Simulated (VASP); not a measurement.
# NbWS4 (R3m) in VASP: notebook

Runs on NbWS4. Level: PBE. Tasks: single point, relaxation of cell and atoms.

Program: VASP 6.6.1. These are calculated values, not measurements. Logs are shortened: lines on timing, memory, paths and dates and some standing lists are left out, and cuts for length are marked.

## (1) The cell of the first run

Symmetry: R3m, No. 160, trigonal system. The conventional cell has a = 3.263 Å, b = 3.263 Å, c = 40.209 Å, α = 90.00°, β = 90.00°, γ = 120.00°. Within 3.3 Å of Nb (site symmetry 3m) lie 6 S at 2.47 Å and 6 Nb at 3.26 Å. Within 3.3 Å of W (site symmetry 3m) lie 6 S at 2.43 Å and 6 W at 3.26 Å. S (site symmetry 3m) has 3 W at 2.43 Å and 7 S at 3.08 to 3.26 Å within 3.3 Å. S (site symmetry 3m) has 3 W at 2.43 Å and 7 S at 3.08 to 3.26 Å within 3.3 Å. Within 3.3 Å of S (site symmetry 3m) lie 3 Nb at 2.47 Å and 7 S at 3.20 to 3.26 Å. S (site symmetry 3m) has 3 Nb at 2.47 Å and 7 S at 3.20 to 3.26 Å within 3.3 Å.

## (2) Single point, PBE

INCAR

```
SYSTEM = NbWS4
PREC     = Accurate       ! precision mode
ENCUT    = 520            ! plane-wave cutoff, eV
EDIFF    = 1E-6           ! SCF threshold, eV
ISMEAR   = 0              ! smearing method
SIGMA    = 0.15           ! smearing width, eV
LREAL    = .False.        ! projectors in reciprocal space
LASPH    = .True.         ! aspherical terms in the spheres
NELM     = 80             ! most SCF steps
ALGO     = Normal         ! electronic algorithm
ISIF     = 2              ! what is computed and relaxed
LWAVE    = .False.        ! write WAVECAR
LCHARG   = .False.        ! write CHGCAR
GGA      = PE             ! functional
NBANDS   = 34             ! bands
```

KPOINTS

```
regular mesh
0
Gamma
  4 4 4
  0 0 0
```

POSCAR

```
NbWS4
1.0
    1.6314891412      0.9419406966     13.4030223300
   -1.6314891412      0.9419406966     13.4030223300
    0.0000000000     -1.8838813881     13.4030223303
Nb W S
1 1 4
Direct
    0.0000255416      0.0000255416      0.0000255416
    0.4999354118      0.4999354118      0.4999354118
    0.8716135932      0.8716135932      0.8716135932
    0.7949141348      0.7949141348      0.7949141348
    0.3731554156      0.3731554156      0.3731554156
    0.2935559031      0.2935559031      0.2935559031
```

Potentials or basis: VASP PAW PBE potentials, release 64 (Nb_sv, W_sv, S).

Command:

```
$ cat potpaw_PBE.64/Nb_sv/POTCAR potpaw_PBE.64/W_sv/POTCAR potpaw_PBE.64/S/POTCAR > POTCAR
$ mpirun -np 1 vasp_std > vasp.out
```

OUTCAR:

```text
SYSTEM = NbWS4
   PREC = Accurate
   ENCUT = 520
   EDIFF = 1E-6
   ISMEAR = 0
   LREAL = .False.
   LASPH = .True.
   NELM = 80
   ISIF = 2
   GGA = PE

 ion  position               nearest neighbor table
   1  0.000  0.000  0.000-   5 2.47   5 2.47   5 2.47   6 2.47   6 2.47   6 2.47
   2  0.500  0.500  0.500-   3 2.43   3 2.43   3 2.43   4 2.43   4 2.43   4 2.43
   3  0.872  0.872  0.872-   2 2.43   2 2.43   2 2.43
   4  0.795  0.795  0.795-   2 2.43   2 2.43   2 2.43
   5  0.373  0.373  0.373-   1 2.47   1 2.47   1 2.47
   6  0.294  0.294  0.294-   1 2.47   1 2.47   1 2.47

  LATTYP: Found a trigonal (rhomboedric) cell.
 ALAT       =    13.5347706546
 COS(alpha) =     0.9709399359

  Lattice vectors:

 A1 = (   1.6314891412,   0.9419406966,  13.4030223300)
 A2 = (  -1.6314891412,   0.9419406966,  13.4030223300)
 A3 = (   0.0000000000,  -1.8838813881,  13.4030223303)

Analysis of symmetry for initial positions (statically):
=====================================================================
 Subroutine PRICEL returns:
 Original cell was already a primitive cell.

 Routine SETGRP: Setting up the symmetry group for a
 trigonal (rhombohedral) supercell.

 Subroutine GETGRP returns: Found  6 space group operations
 (whereof  6 operations were pure point group operations)
 out of a pool of 12 trial point group operations.

The static configuration has the point symmetry C_3v.

Analysis of symmetry for dynamics (positions and initial velocities):
=====================================================================
 Subroutine PRICEL returns:
 Original cell was already a primitive cell.

 Routine SETGRP: Setting up the symmetry group for a
 trigonal (rhombohedral) supercell.

 Subroutine GETGRP returns: Found  6 space group operations
 (whereof  6 operations were pure point group operations)
 out of a pool of 12 trial point group operations.

The dynamic configuration has the point symmetry C_3v.

 Subroutine INISYM returns: Found  6 space group operations
 (whereof  6 operations are pure point group operations),
 and found     1 'primitive' translations

----------------------------------------------------------------------------------------

                                     Primitive cell

  volume of cell :     123.5839

  direct lattice vectors                    reciprocal lattice vectors
     1.631489141  0.941940697 13.403022330     0.306468482  0.176939660  0.024870013
    -1.631489141  0.941940697 13.403022330    -0.306468482  0.176939660  0.024870013
     0.000000000 -1.883881388 13.403022330     0.000000000 -0.353879321  0.024870013

  length of vectors
    13.534770655 13.534770655 13.534770655     0.354752155  0.354752155  0.354752155

  position of ions in fractional coordinates (direct lattice)
     0.000025542  0.000025542  0.000025542
     0.499935412  0.499935412  0.499935412
     0.871613593  0.871613593  0.871613593
     0.794914135  0.794914135  0.794914135
     0.373155416  0.373155416  0.373155416
     0.293555903  0.293555903  0.293555903

  ion indices of the primitive-cell ions
   primitive index   ion index
                 1           1
                 2           2
                 3           3
                 4           4
                 5           5
                 6           6

----------------------------------------------------------------------------------------

 KPOINTS: regular mesh

Automatic generation of k-mesh.
 Grid dimensions read from file:
 generate k-points for:    4    4    4

 Generating k-lattice:

  Cartesian coordinates                     Fractional coordinates (reciprocal lattice)
     0.076617120  0.044234915  0.006217503     0.250000000 -0.000000000  0.000000000
    -0.076617120  0.044234915  0.006217503    -0.000000000  0.250000000  0.000000000
     0.000000000 -0.088469830  0.006217503     0.000000000  0.000000000  0.250000000

  Length of vectors
     0.088688039  0.088688039  0.088688039

  Shift w.r.t. Gamma in fractional coordinates (k-lattice)
     0.000000000  0.000000000  0.000000000

 Subroutine IBZKPT returns following result:
 ===========================================

 Found     13 irreducible k-points:

 Following reciprocal coordinates:
            Coordinates               Weight
  0.000000  0.000000  0.000000      1.000000
  0.250000  0.000000  0.000000      6.000000
  0.500000  0.000000  0.000000      3.000000
  0.250000  0.250000  0.000000      6.000000
  0.500000  0.250000  0.000000     12.000000
 -0.250000  0.250000  0.000000      6.000000
  0.500000  0.500000  0.000000      3.000000
  0.250000  0.250000  0.250000      2.000000
  0.500000  0.250000  0.250000      6.000000
 -0.250000  0.250000  0.250000      6.000000
  0.500000  0.500000  0.250000      6.000000
 -0.250000  0.500000  0.250000      6.000000
  0.500000  0.500000  0.500000      1.000000
   k-points           NKPTS =     13   k-points in BZ     NKDIM =     13   number of bands    NBANDS=     34
   number of dos      NEDOS =    301   number of ions     NIONS =      6
   total plane-waves  NPLWV = ******
   dimension x,y,z NGX =   108 NGY =  108 NGZ =  108
   dimension x,y,z NGXF=   216 NGYF=  216 NGZF=  216
   ions per type =               1   1   4
   NGX,Y,Z   is equivalent  to a cutoff of  13.27, 13.27, 13.27 a.u.
   NGXF,Y,Z  is equivalent  to a cutoff of  26.53, 26.53, 26.53 a.u.
 SYSTEM =  NbWS4
   PREC   = accura    normal or accurate (medium, high low for compatibility)
   ISTART =      0    job   : 0-new  1-cont  2-samecut
   ICHARG =      2    charge: 1-file 2-atom 10-const
   ISPIN  =      1    spin polarized calculation?
   LNONCOLLINEAR =      F non collinear calculations
   LSORBIT =      F    spin-orbit coupling
   LASPH  =      T    aspherical Exc in radial PAW
   ENCUT  =  520.0 eV  38.22 Ry    6.18 a.u.  25.17 25.17 25.17*2*pi/ulx,y,z
   NELM   =     80;   NELMIN=  2; NELMDL= -5     # of ELM steps
   EDIFF  = 0.1E-05   stopping-criterion for ELM
   LREAL  =      F    real-space projection
   EDIFFG = 0.1E-04   stopping-criterion for IOM
   NSW    =      0    number of steps for IOM
   IBRION =     -1    ionic relax: 0-MD 1-quasi-New 2-CG
   NFREE  =      0    steps in history (QN), initial steepest desc. (CG)
   ISIF   =      2    stress and relaxation
   ISYM   =      2    0-nonsym 1-usesym 2-fastsym
   POTIM  = 0.5000    time-step for ionic-motion
   TEBEG  =    0.0;   TEEND  =   0.0 temperature during run
   PSTRESS=    0.0 pullay stress
   NELECT =      51.0000    total number of electrons
   NUPDOWN=      -1.0000    fix difference up-down
   EMIN   =  10.00;   EMAX   =-10.00  energy-range for DOS
   EFERMI =   0.00;   METHOD = LEGACY
   ISMEAR =     0;   SIGMA  =   0.15  broadening in eV -4-tet -1-fermi 0-gaus
   EFERMI_NEDOS =   21; number of points for ismear=-14 and -15
   IALGO  =     38    algorithm
   IMIX   =      4    mixing-type and parameters
     AMIX     =   0.40;   BMIX     =  1.00
     AMIX_MAG =   1.60;   BMIX_MAG =  1.00
  volume/ion in A,a.u.               =      20.60       139.00
  Fermi-wavevector in a.u.,A,eV,Ry     =   1.218833  2.303261 20.212197  1.485555
  Thomas-Fermi vector in A             =   2.354106
   LORBIT       =      0    0 simple, 1 ext, 2 COOP (PROOUT), +10 PAW based schemes
   GGA     = PE    functional components
   LHFCALC =     F    Hartree Fock is set to
   AEXX    =    0.0000 exact exchange contribution
   IVDW    =     0    specifies the selected vdW correction
   LEPSILON=     F    determine dielectric tensor
   LRPA    =     F    only Hartree local field effects (RPA)
 non-spin polarized calculation
 Gauss-broadening in eV      SIGMA  =   0.15
  energy-cutoff  :      520.00
  volume of cell :      123.58
 maximum number of plane-waves:      3356
 NGX is ok and might be reduce to   108
   NGX = 51   NGY = 51   NGZ = 51

 number of electron      51.0000002 magnetization

 Free energy of the ion-electron system (eV)
  ---------------------------------------------------
  ext. energy  EPLUGINS =         0.00000000
  ---------------------------------------------------
  free energy    TOTEN  =       -45.22462158 eV

  energy without entropy =      -45.16991199  energy(sigma->0) =      -45.19726678

 E-fermi :   5.4805     XC(G=0):  -9.9806

 val. band max:        5.4199976212   @ k =   0.2500   0.2500   0.2500
 cond. band min:       5.5387602957   @ k =   0.5000   0.5000   0.5000
 fundamental gap:      0.1187626746
 Fermi energy:         5.4805326324

 k-point     1 :       0.0000    0.0000    0.0000
  band No.  band energies     occupation
      1     -69.0286      2.00000
      2     -49.3435      2.00000
      3     -33.2122      2.00000
      4     -33.1307      2.00000
      5     -33.1307      2.00000
      6     -25.4263      2.00000
[... 26 lines left out ...]
     33       8.7212      0.00000
     34       8.7212      0.00000

 k-point     2 :       0.2500    0.0000    0.0000
  band No.  band energies     occupation
      1     -69.0228      2.00000
      2     -49.3202      2.00000
      3     -33.2590      2.00000
      4     -33.1893      2.00000
      5     -33.1610      2.00000
      6     -25.4807      2.00000
[... 26 lines left out ...]
     33       9.0493      0.00000
     34       9.7591      0.00000

 k-point     3 :       0.5000    0.0000    0.0000
  band No.  band energies     occupation
      1     -69.0171      2.00000
      2     -49.2968      2.00000
      3     -33.3844      2.00000
      4     -33.1911      2.00000
      5     -33.1662      2.00000
      6     -25.7046      2.00000
[... 26 lines left out ...]
     33       9.7196      0.00000
     34      10.2106      0.00000

 k-point     4 :       0.2500    0.2500    0.0000
  band No.  band energies     occupation
      1     -69.0228      2.00000
      2     -49.3202      2.00000
      3     -33.2590      2.00000
      4     -33.1892      2.00000
      5     -33.1610      2.00000
      6     -25.4807      2.00000
[... 26 lines left out ...]
     33       9.0448      0.00000
     34       9.7607      0.00000

 k-point     5 :       0.5000    0.2500    0.0000
  band No.  band energies     occupation
      1     -69.0171      2.00000
      2     -49.2968      2.00000
      3     -33.3378      2.00000
      4     -33.2389      2.00000
      5     -33.1662      2.00000
      6     -25.6210      2.00000
[... 214 lines left out ...]
 k-point    11 :       0.5000    0.5000    0.2500
  band No.  band energies     occupation
      1     -69.0228      2.00000
      2     -49.3202      2.00000
      3     -33.2590      2.00000
      4     -33.1893      2.00000
      5     -33.1610      2.00000
      6     -25.4807      2.00000
[... 26 lines left out ...]
     33       9.0362      0.00000
     34       9.7605      0.00000

 k-point    12 :      -0.2500    0.5000    0.2500
  band No.  band energies     occupation
      1     -69.0171      2.00000
      2     -49.2968      2.00000
      3     -33.3378      2.00000
      4     -33.2389      2.00000
      5     -33.1662      2.00000
      6     -25.6210      2.00000
[... 26 lines left out ...]
     33      10.0149      0.00000
     34      10.6285      0.00000

 k-point    13 :       0.5000    0.5000    0.5000
  band No.  band energies     occupation
      1     -69.0286      2.00000
      2     -49.3435      2.00000
      3     -33.2122      2.00000
      4     -33.1307      2.00000
      5     -33.1307      2.00000
      6     -25.4263      2.00000
[... 26 lines left out ...]
     33       8.7205      0.00000
     34       8.7205      0.00000

------------------------ aborting loop because EDIFF is reached ----------------------------------------

  FORCE on cell =-STRESS in cart. coord.  units (eV):
  Direction    XX          YY          ZZ          XY          YZ          ZX
  --------------------------------------------------------------------------------------
  -------------------------------------------------------------------------------------
  Total       -0.2352511     -0.2352511     -0.0992804      0.0000000      0.0000000      0.0000000
  in kB       -3.0498638     -3.0498638     -1.2871000      0.0000000      0.0000000      0.0000000
  external PRESSURE =      -2.4622758 kB  Pullay stress =       0.0000000 kB

 VOLUME and BASIS-vectors are now :
 -----------------------------------------------------------------------------
  energy-cutoff  :      520.00
  volume of cell :      123.58
      direct lattice vectors                 reciprocal lattice vectors
     1.631489141  0.941940697 13.403022330     0.306468482  0.176939660  0.024870013
    -1.631489141  0.941940697 13.403022330    -0.306468482  0.176939660  0.024870013
     0.000000000 -1.883881388 13.403022330     0.000000000 -0.353879321  0.024870013

 POSITION                                       TOTAL-FORCE (eV/Angst)
 -----------------------------------------------------------------------------------
      0.00000      0.00000      0.00103         0.000000     -0.000000     -0.000902
      0.00000      0.00000     20.10194         0.000000     -0.000000     -0.001354
      0.00000      0.00000     35.04677         0.000000     -0.000000     -0.021705
      0.00000      0.00000     31.96276         0.000000      0.000000      0.023117
      0.00000      0.00000     15.00423         0.000000     -0.000000     -0.019384
      0.00000      0.00000     11.80361         0.000000      0.000000      0.020229
 -----------------------------------------------------------------------------------
    total drift:                                0.000000      0.000000     -0.000142

  FREE ENERGIE OF THE ION-ELECTRON SYSTEM (eV)
  ---------------------------------------------------
  free  energy   TOTEN  =       -45.2246215804 eV

  energy  without entropy=      -45.1699119890  energy(sigma->0) =      -45.19726678
```

Wall time 15 min (1 thread of AMD EPYC 9R45 (Zen 5), shared host); peak memory 1.9 GiB.

Results:

```
Free energy            : -45.2246 eV
Pressure               : -0.2 GPa
Largest force          : 0.023 eV/Å
Band gap on the k mesh : zero (an odd number of electrons rules out a gap without spin polarisation)
```

Forces in eV/Å, atoms in the order of the input:
```
Nb   0.000  0.000 -0.001
W    0.000  0.000 -0.001
S    0.000  0.000 -0.022
S    0.000  0.000  0.023
S    0.000  0.000 -0.019
S    0.000  0.000  0.020
```

Levels at points of the mesh, in eV from the Fermi level:
```csv
k point,band 23,band 24,band 25,band 26,band 27,band 28,band 29,band 30
"(0.00, 0.00, 0.00)",-0.99,-0.99,-0.21,0.86,2.34,2.34,2.58,2.58
"(0.50, 0.00, 0.00)",-1.65,-1.19,-0.81,-0.15,2.15,2.60,3.27,3.62
"(0.50, 0.50, 0.00)",-1.61,-1.21,-0.81,-0.15,2.15,2.60,3.27,3.53
"(0.50, 0.50, 0.50)",-0.99,-0.99,0.06,0.81,2.34,2.34,2.58,2.58
```

Caveat: the k points lie up to 0.56 Å⁻¹ apart, too coarse for converged energies and pressures of a metal; spin-orbit coupling is left out, which moves the levels of the heavy elements; an odd number of electrons without spin polarisation forces a metal; a magnetic or distorted state may lie lower.

## (3) Relaxation of cell and atoms, PBE

This run uses another cell than the first one, of 20.28 Å³/atom.

INCAR

```
SYSTEM = NbWS4
PREC = Accurate
ENCUT = 600
EDIFF = 1E-6
ISMEAR = 0
SIGMA = 0.15
LREAL = .False.
LASPH = .True.
NELM = 80
ALGO = Normal
ISIF = 3
LWAVE = .False.
LCHARG = .False.
GGA = PE
IBRION = 2
NSW = 36
EDIFFG = -0.08
```

KPOINTS

```
Automatic mesh
0
Gamma
  4 4 4
  0 0 0
```

POSCAR

```
NbWS4
1.0
    1.6250000000      0.9381941900     13.3000000000
   -1.6250000000      0.9381941900     13.3000000000
    0.0000000000     -1.8763883700     13.3000000000
Nb W S
1 1 4
Direct
    0.0000000000      0.0000000000      0.0000000000
    0.5000000000      0.5000000000      0.5000000000
    0.8726000000      0.8726000000      0.8726000000
    0.7940000000      0.7940000000      0.7940000000
    0.3726000000      0.3726000000      0.3726000000
    0.2940000000      0.2940000000      0.2940000000
```

Potentials or basis: VASP PAW PBE potentials, release 64 (Nb_sv, W_sv, S).

Command:

```
$ cat potpaw_PBE.64/Nb_sv/POTCAR potpaw_PBE.64/W_sv/POTCAR potpaw_PBE.64/S/POTCAR > POTCAR
$ mpirun -np 1 vasp_std > vasp.out
```

Run time: 49 min. Hardware: 1 thread of AMD EPYC 9R45 (Zen 5), shared host; peak memory 1.9 GiB.

The run converged. Its results:

| Item | Value |
| --- | --- |
| Free energy | -45.2248 eV |
| Relaxed volume | 20.46 Å³/atom |
| Relaxed cell | a = 13.443 Å, b = 13.443 Å, c = 13.443 Å, α = 13.94°, β = 13.94°, γ = 13.94° |
| Space group after relaxing (to 0.1 Å) | R3m (No. 160) |
| Energy gained by relaxing | 5.4 meV/atom |
| Ionic steps | 5 |
| Pressure after relaxing | 0.0 GPa |
| Largest force after relaxing | 0.028 eV/Å |
| Band gap on the k mesh | zero (an odd number of electrons rules out a gap without spin polarisation) |

Forces in eV/Å, atoms in the order of the input:
```
Nb   0.000  0.000  0.013
W    0.000  0.000  0.013
S    0.000  0.000  0.000
S    0.000  0.000 -0.013
S    0.000  0.000  0.016
S    0.000  0.000 -0.028
```

Stress tensor (GPa, compression positive):
```
-0.17  0.00  0.00
 0.00 -0.17  0.00
 0.00  0.00  0.24
```

Step by step:
| step | energy change (eV) | largest force (eV/Å) | pressure (GPa) | volume (Å³) |
| --- | --- | --- | --- | --- |
| 1 | 0.0000 | 0.5872 | 1.01 | 121.66 |
| 2 | -0.0246 | 0.3179 | -1.51 | 123.92 |
| 3 | -0.0261 | 0.3393 | -1.05 | 123.48 |
| 4 | -0.0264 | 0.3512 | 0.99 | 122.06 |
| 5 | -0.0326 | 0.0279 | -0.03 | 122.75 |

Final structure:
```
Nb W S
1.0
     1.63163    0.94202   13.31073
    -1.63163    0.94202   13.31073
     0.00000   -1.88404   13.31073
Nb W S
1 1 4
Direct
  0.99997 0.99997 0.99997
  0.49997 0.49997 0.49997
  0.87188 0.87188 0.87188
  0.79474 0.79474 0.79474
  0.37332 0.37332 0.37332
  0.29331 0.29331 0.29331
```

Levels at points of the mesh, in eV from the Fermi level:
| k point | band 22 | band 23 | band 24 | band 25 | band 26 | band 27 | band 28 | band 29 | band 30 |
| --- | --- | --- | --- | --- | --- | --- | --- | --- | --- |
| (0.00, 0.00, 0.00) | -1.10 | -1.01 | -1.01 | -0.21 | 0.88 | 2.33 | 2.33 | 2.57 | 2.57 |
| (0.50, 0.00, 0.00) | -1.86 | -1.65 | -1.20 | -0.82 | -0.15 | 2.13 | 2.59 | 3.27 | 3.61 |
| (0.50, 0.50, 0.00) | -1.86 | -1.61 | -1.22 | -0.82 | -0.15 | 2.13 | 2.59 | 3.27 | 3.52 |
| (0.50, 0.50, 0.50) | -1.68 | -1.01 | -1.01 | 0.07 | 0.83 | 2.33 | 2.33 | 2.57 | 2.57 |

Caveat: the k points lie up to 0.56 Å⁻¹ apart in the final cell, too coarse for converged energies and pressures of a metal; spin-orbit coupling is left out, which moves the levels of the heavy elements; an odd number of electrons without spin polarisation forces a metal; a magnetic or distorted state may lie lower.

The gap in the log of VASP goes by the Fermi energy; the results here count the filled bands.